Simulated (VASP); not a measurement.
Set up this calculation in VASP 6.6.1, as the native input.

```yaml
Task: single point
Functional: PBE
Dispersion: D3(BJ)
Potentials_or_basis: VASP PAW PBE potentials, release 64 (Al, As)
Cutoff: 400 eV
k_mesh: 9 × 9 × 1
Occupations: gaussian, width 0.02 eV
Spin: no spin polarisation
Dipole_correction: yes
Further_INCAR_settings: ALGO = Normal; EDIFF = 1e-06; NBANDS = 11; NELMDL = -8
```

The structure of AlAs lies in POSCAR:

```
AlAs
1.0
    4.1250000000      0.0000000000      0.0000000000
   -2.0625000000      3.5723547906      0.0000000000
    0.0000000000      0.0000000000     28.0000000000
Al As
1 1
Direct
    0.3333333333      0.6666666667      0.5000000000
    0.6666666667      0.3333333333      0.5000000000
```

The input as run:

INCAR

```
SYSTEM = AlAs
ALGO = Normal ; DIPOL = 0.5 0.5 0.500
EDIFF = 1E-6 ; ENCUT = 400
GGA = PE ; GGA_COMPAT = .FALSE.
IDIPOL = 3 ; ISIF = 2
ISMEAR = 0 ; IVDW = 12
LASPH = .TRUE. ; LCHARG = .FALSE.
LDIPOL = .TRUE. ; LREAL = .FALSE.
LWAVE = .FALSE. ; NBANDS = 11
NELM = 120 ; NELMDL = -8
PREC = Accurate ; SIGMA = 0.02
```

KPOINTS

```
k-points
0
G
  9 9 1
  0 0 0
```

Potentials or basis: VASP PAW PBE potentials, release 64 (Al, As).

Run with:

```bash
$ cat potpaw_PBE.64/Al/POTCAR potpaw_PBE.64/As/POTCAR > POTCAR
$ mpirun -np 1 vasp_std > vasp.out
```

It gave:

```json
{
 "Band gap on the k mesh": "1.09 eV (least direct gap 2.10 eV)",
 "Dispersion energy per atom": "-0.126 eV"
}
```

Run time: 64 s on 1 thread of Intel Xeon 8481C (shared host), peak memory 0.39 GiB.
